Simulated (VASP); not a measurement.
# SiO2 (P1) in VASP: further runs

The runs below take SiO2 through single point, with PBE, r2SCAN.

All numbers are computed with VASP 6.6.1; they aren't measurements. Logs are shortened: lines on timing, memory, paths and dates and some standing lists are left out, and cuts for length are marked.

### Step 1. The cell of the first run

The typed cell holds 48 atoms: a = 10.127 Å, b = 10.127 Å, c = 10.127 Å, α = 121.42°, β = 121.42°, γ = 87.56°.

### Step 2. Single point, PBE

File INCAR:

```
ALGO = Normal
EDIFF = 1E-6
ENCUT = 600
GGA = PE
GGA_COMPAT = False
ISIF = 2
ISMEAR = 0
KPAR = 4
LASPH = True
LCHARG = False
LREAL = Auto
LWAVE = False
NBANDS = 158
NELM = 120
PREC = Accurate
SIGMA = 0.01
```

File KPOINTS:

```
k-points
0
Gamma
  3 3 3
```

File POSCAR:

```
SiO2
1.0
   -4.9545800000      4.9545800000      7.3113420000
    4.9545800000     -4.9545800000      7.3113420000
    4.9545800000      4.9545800000     -7.3113420000
Si O
16 32
Direct
    0.0003740000      0.0049380000     -0.0036790000
    0.3789200000      0.1239760000      0.2489670000
   -0.0064260000     -0.0009430000      0.4993190000
    0.3737350000      0.1252730000      0.7447250000
    0.0012950000      0.4987660000      0.0018140000
    0.3770830000      0.6291290000      0.2490900000
   -0.0011190000      0.4979250000      0.5065410000
    0.3671580000      0.6292340000      0.7471110000
    0.4981590000      0.0065040000      0.0008280000
    0.8741490000      0.1240990000      0.2492110000
    0.4982310000     -0.0014730000      0.5076650000
    0.8770940000      0.1211080000      0.7591790000
    0.5002590000      0.5033330000      0.0047470000
    0.8743330000      0.6244280000      0.2498200000
    0.5013830000      0.5001940000      0.4954480000
    0.8659220000      0.6249690000      0.7543610000
    0.1950040000      0.1115150000      0.1732230000
    0.4887740000      0.3169510000      0.4232710000
    0.3914300000      0.0586540000      0.0751580000
    0.4357690000      0.0088450000      0.3206480000
    0.1871860000      0.1118330000      0.6763600000
    0.4825500000      0.3109210000      0.9154330000
    0.3871180000      0.0538230000      0.5710010000
    0.4418510000      0.0054110000      0.8297610000
    0.1851610000      0.6085050000      0.1694970000
    0.4857160000      0.8093960000      0.4276140000
    0.3817230000      0.5581800000      0.0728420000
    0.4292330000      0.5216210000      0.3170940000
    0.1868870000      0.6082430000      0.6759230000
    0.4813990000      0.8121880000      0.9247890000
    0.3963760000      0.5529990000      0.5826310000
    0.4412450000      0.5121970000      0.8278110000
    0.6868020000      0.1074210000      0.1815230000
    0.9783450000      0.2982580000      0.4229080000
    0.8885280000      0.0639710000      0.0757990000
    0.9369150000      0.0154200000      0.3304320000
    0.6905650000      0.1085660000      0.6687540000
    0.9870710000      0.3092130000      0.9192160000
    0.8839880000      0.0605010000      0.5809820000
    0.9357880000      0.0083820000      0.8292490000
    0.6830180000      0.6135350000      0.1788130000
    0.9865800000      0.8115620000      0.4223660000
    0.8860240000      0.5593250000      0.0750240000
    0.9341740000      0.5123790000      0.3203770000
    0.6846020000      0.6089850000      0.6711480000
    0.9884740000      0.8088820000      0.9272870000
    0.8879100000      0.5661530000      0.5767360000
    0.9365860000      0.5082680000      0.8238930000
```

Potentials or basis: VASP PAW PBE potentials, release 64 (Si, O).

Command:

```console
cat potpaw_PBE.64/Si/POTCAR potpaw_PBE.64/O/POTCAR > POTCAR
mpirun -np 4 vasp_std > vasp.out
```

OUTCAR:

```text
EDIFF = 1E-6
   ENCUT = 600
   GGA = PE
   ISIF = 2
   ISMEAR = 0
   LASPH = True
   LREAL = Auto
   NELM = 120
   PREC = Accurate

 ion  position               nearest neighbor table
   1  0.000  0.005  0.996-  40 1.48  35 1.64  17 1.66  46 1.71  12 2.90   2 3.11  10 3.12  16 3.13

   2  0.379  0.124  0.249-  17 1.58  19 1.60  20 1.61  18 1.65   9 3.02  15 3.09   1 3.11
   3  0.994  0.999  0.499-  36 1.60  42 1.62  39 1.63  21 1.66  14 3.07  10 3.08  12 3.09   4 3.12

   4  0.374  0.125  0.745-  22 1.59  23 1.60  21 1.62  24 1.76  11 2.97   9 3.08  13 3.10   3 3.12
[... 52 lines left out ...]
  47  0.888  0.566  0.577-   7 1.58  16 1.71
  48  0.937  0.508  0.824-   5 1.62  16 1.64

  LATTYP: Found a body centered tetragonal cell.
 ALAT       =     9.9091600000
 C/A-ratio  =     1.4756734173

  Lattice vectors:

 A1 = (  -4.9545800000,   4.9545800000,   7.3113420000)
 A2 = (   4.9545800000,  -4.9545800000,   7.3113420000)
 A3 = (   4.9545800000,   4.9545800000,  -7.3113420000)

Analysis of symmetry for initial positions (statically):
=====================================================================
 Subroutine PRICEL returns:
 Original cell was already a primitive cell.

 Routine SETGRP: Setting up the symmetry group for a
 body centered tetragonal supercell.

 Subroutine GETGRP returns: Found  1 space group operations
 (whereof  1 operations were pure point group operations)
 out of a pool of 16 trial point group operations.

The static configuration has the point symmetry C_1 .

Analysis of symmetry for dynamics (positions and initial velocities):
=====================================================================
 Subroutine PRICEL returns:
 Original cell was already a primitive cell.

 Routine SETGRP: Setting up the symmetry group for a
 body centered tetragonal supercell.

 Subroutine GETGRP returns: Found  1 space group operations
 (whereof  1 operations were pure point group operations)
 out of a pool of 16 trial point group operations.

The dynamic configuration has the point symmetry C_1 .

 Subroutine INISYM returns: Found  1 space group operations
 (whereof  1 operations are pure point group operations),
 and found     1 'primitive' translations

----------------------------------------------------------------------------------------
[... 172 lines left out ...]
   ENCUT  =  600.0 eV  44.10 Ry    6.64 a.u.  20.23 20.23 20.23*2*pi/ulx,y,z
   NELM   =    120;   NELMIN=  2; NELMDL= -5     # of ELM steps
   EDIFF  = 0.1E-05   stopping-criterion for ELM
   LREAL  =      T    real-space projection
   EDIFFG = 0.1E-04   stopping-criterion for IOM
   NSW    =      0    number of steps for IOM
[... 5 lines left out ...]
   TEBEG  =    0.0;   TEEND  =   0.0 temperature during run
   PSTRESS=    0.0 pullay stress
   NELECT =     256.0000    total number of electrons
   NUPDOWN=      -1.0000    fix difference up-down
   EMIN   =  10.00;   EMAX   =-10.00  energy-range for DOS
   EFERMI =   0.00;   METHOD = LEGACY
   ISMEAR =     0;   SIGMA  =   0.01  broadening in eV -4-tet -1-fermi 0-gaus
   EFERMI_NEDOS =   21; number of points for ismear=-14 and -15
   IALGO  =     38    algorithm
   IMIX   =      4    mixing-type and parameters
     AMIX     =   0.40;   BMIX     =  1.00
     AMIX_MAG =   1.60;   BMIX_MAG =  1.00
  volume/ion in A,a.u.               =      14.96       100.93
  Fermi-wavevector in a.u.,A,eV,Ry     =   1.160908  2.193798 18.336680  1.347708
  Thomas-Fermi vector in A             =   2.297486
   LORBIT       =      0    0 simple, 1 ext, 2 COOP (PROOUT), +10 PAW based schemes
   GGA     = PE    functional components
   LHFCALC =     F    Hartree Fock is set to
   AEXX    =    0.0000 exact exchange contribution
   IVDW    =     0    specifies the selected vdW correction
   LEPSILON=     F    determine dielectric tensor
   LRPA    =     F    only Hartree local field effects (RPA)
 non-spin polarized calculation
 Gauss-broadening in eV      SIGMA  =   0.01
  energy-cutoff  :      600.00
  volume of cell :      717.91
 maximum number of plane-waves:     23984
 NGX is ok and might be reduce to    84
   NGX = 41   NGY = 41   NGZ = 41

 number of electron     255.9999987 magnetization

 Free energy of the ion-electron system (eV)
  ---------------------------------------------------
  ext. energy  EPLUGINS =         0.00000000
  ---------------------------------------------------
  free energy    TOTEN  =      -376.14742408 eV

  energy without entropy =     -376.14742408  energy(sigma->0) =     -376.14742408

 E-fermi :  -0.0404     XC(G=0):  -8.1759

 val. band max:       -0.1042404871   @ k =   0.0000   0.0000   0.0000
 cond. band min:       5.3929258112   @ k =   0.0000   0.0000   0.0000
 fundamental gap:      5.4971662983
 Fermi energy:        -0.0404432627

 k-point     1 :       0.0000    0.0000    0.0000
  band No.  band energies     occupation
      1     -20.0859      2.00000
      2     -19.7659      2.00000
      3     -19.5324      2.00000
      4     -19.2940      2.00000
      5     -19.1872      2.00000
      6     -19.0589      2.00000
[... 1991 lines left out ...]
    139       8.6891      0.00000
    140       8.7604      0.00000
 [bands above 140 left out]

------------------------ aborting loop because EDIFF is reached ----------------------------------------

  FORCE on cell =-STRESS in cart. coord.  units (eV):
  Direction    XX          YY          ZZ          XY          YZ          ZX
  --------------------------------------------------------------------------------------
  -------------------------------------------------------------------------------------
  Total       24.3876496     26.0143992     22.7083631      2.7796580      4.4623887     -5.3013404
  in kB       54.4264175     58.0568678     50.6787194      6.2034196      9.9588044    -11.8311101
  external PRESSURE =      54.3873349 kB  Pullay stress =       0.0000000 kB

 VOLUME and BASIS-vectors are now :
 -----------------------------------------------------------------------------
  energy-cutoff  :      600.00
  volume of cell :      717.91
      direct lattice vectors                 reciprocal lattice vectors
    -4.954580000  4.954580000  7.311342000     0.000000000  0.100916728  0.068386898
     4.954580000 -4.954580000  7.311342000     0.100916728  0.000000000  0.068386898
     4.954580000  4.954580000 -7.311342000     0.100916728  0.100916728  0.000000000

 POSITION                                       TOTAL-FORCE (eV/Angst)
 -----------------------------------------------------------------------------------
      4.95896      4.91374     -7.24561         1.015246      6.875725     -4.866647
     -0.02961      2.49667      1.85656         0.456508      1.259792      0.283711
      2.50108      2.44675     10.91811         0.533373      0.853663      0.113119
      2.45877      4.92082     -1.79652         0.513259      1.420217     -2.609893
      2.47375     -2.45577      3.64285        -0.193766     -0.801039     -0.480223
      2.48292     -0.01465      5.53558         1.157914     -3.370634     -0.400707
[... 40 lines left out ...]
      1.26331      4.45166      6.41444         1.517578      0.003380     -1.562340
      1.95991      6.20418      4.54006         0.177252     -0.866055      0.150759
 -----------------------------------------------------------------------------------
    total drift:                               -0.000206      0.001152      0.017256

  FREE ENERGIE OF THE ION-ELECTRON SYSTEM (eV)
  ---------------------------------------------------
  free  energy   TOTEN  =      -376.1474240760 eV

  energy  without entropy=     -376.1474240760  energy(sigma->0) =     -376.14742408
```

stdout:

```text
POSCAR found type information on POSCAR SiO
 POSCAR found :  2 types and      48 ions
 scaLAPACK will be used
 LDA part: xc-table for (Slater+PW92), standard interpolation
 POSCAR, INCAR and KPOINTS ok, starting setup
 FFT: planning ... GRIDC
 FFT: planning ... GRID_SOFT
 FFT: planning ... GRID
 WAVECAR not read
 entering main loop
```

Wall time 17 min (4 MPI ranks of Intel Xeon 6975P-C (Granite Rapids), shared host); peak memory 1.8 GiB.

What came out:

- Free energy: -376.1474 eV
- Pressure: 5.4 GPa
- Largest force: 8.485 eV/Å
- Band gap on the k mesh: 5.50 eV

Forces in eV/Å, atoms in the order of the input:
```
Si   1.015  6.876 -4.867
Si   0.457  1.260  0.284
Si   0.533  0.854  0.113
Si   0.513  1.420 -2.610
Si  -0.194 -0.801 -0.480
Si   1.158 -3.371 -0.401
Si  -2.341 -1.608  0.397
Si  -1.867  4.535  0.590
Si  -1.629  4.584 -2.081
Si  -2.495 -1.118 -2.657
Si  -4.168 -0.192  4.362
Si  -0.161 -1.766  2.211
Si  -0.873 -1.671  0.022
Si   0.693 -1.198 -0.435
Si   0.609 -2.599 -0.419
Si  -2.293  2.688  2.928
O    0.439 -2.373 -1.374
O   -1.849  0.202 -0.657
O    1.905 -1.221 -0.990
O    0.749  1.676 -1.148
O   -0.328 -0.254 -0.290
O    0.148  0.726  0.035
O    2.410 -1.193 -1.714
O   -0.820 -5.617  4.491
O    0.719  0.745  0.788
O    1.711  0.411  1.369
O   -1.392 -0.687  1.451
O   -1.099  5.753 -4.110
O    0.462 -2.003 -1.457
O    0.790 -0.158  0.724
O    0.075 -1.171  0.522
O    0.731 -1.294  0.476
O   -0.071 -0.148  0.600
O    5.195  0.759  4.194
O   -0.305 -0.056  0.423
O   -0.727 -0.267  0.028
O    0.905 -1.001 -1.825
O    0.360  0.768 -0.442
O   -1.268  0.371  0.672
O   -2.103 -3.743  2.633
O    0.178  1.722  1.133
O    0.346  0.146  0.047
O   -0.521 -0.363  0.405
O   -0.020  3.059 -2.238
O    1.109 -1.157 -0.302
O    1.618 -0.663  1.012
O    1.518  0.003 -1.562
O    0.177 -0.866  0.151
```

Levels at points of the mesh, in eV from the valence-band top:
| k point | band 125 | band 126 | band 127 | band 128 | band 129 | band 130 | band 131 | band 132 |
| --- | --- | --- | --- | --- | --- | --- | --- | --- |
| (0.00, 0.00, 0.00) | -0.33 | -0.27 | -0.08 | 0.00 | 5.50 | 7.51 | 7.63 | 7.77 |

Caveat: the cell stands under pressure; forces of over 1 eV/Å act on the atoms, so gaps and moduli don't describe the material at rest.

[end of part 1 of 2]
